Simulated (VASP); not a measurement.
A run of VASP 6.6.1 is set up as follows.

INCAR

```
SYSTEM = Ga4P3N
  PREC = Accurate
  ENCUT = 520
  EDIFF = 1E-6
  ISMEAR = -1
  SIGMA = 0.02
  LREAL = .False.
  LASPH = .True.
  NELM = 150
  ALGO = Normal
  ISIF = 2
  LWAVE = .False.
  LCHARG = .False.
  MAGMOM = 0 0 0 0 0 0 0 0 0 0 0 0 0 0 0 0 0 0 0 0 0 0 0 0
  LORBIT = 11
  LSORBIT = .True.
  GGA_COMPAT = .False.
  LORBMOM = .True.
  GGA = PE
  NBANDS = 90
  KPAR = 4
```

File KPOINTS:

```
regular mesh
0
Gamma
  12 12 2
  0 0 0
```

File POSCAR:

```
Ga4P3N
1.0
    3.6963030266      0.0000000000      0.0000000000
   -1.8481515133      3.2010923211      0.0000000000
    0.0000000000      0.0000000000     12.1433310832
N P Ga
1 3 4
Direct
    0.6666666667      0.3333333333     -0.0019828818
    0.6666666667      0.3333333333      0.4993524968
    0.3333333333      0.6666666667      0.7638192471
    0.3333333333      0.6666666667      0.2351551130
    0.6666666667      0.3333333333      0.8368383332
    0.6666666667      0.3333333333      0.3055698594
    0.3333333333      0.6666666667      0.5704213131
    0.3333333333      0.6666666667      0.0408265192
```

Potentials or basis: VASP PAW PBE potentials, release 64 (N, P, Ga_d).

Command:

```console
$ cat potpaw_PBE.64/N/POTCAR potpaw_PBE.64/P/POTCAR potpaw_PBE.64/Ga_d/POTCAR > POTCAR
$ mpirun -np 4 vasp_ncl > vasp.out
```

(1) Estimate the pressure.

(2) Predict the net moment.

(3) Predict the largest force.

Answers

(1) 3.0 GPa.

(2) 0.00 μB per cell.

(3) 0.145 eV/Å.

The PBE single point with spin-orbit coupling behind this (8 atoms in its input) took 7.5 min of wall time on 4 MPI ranks of Intel Xeon Platinum 8488C (Sapphire Rapids). The host was shared with other jobs.
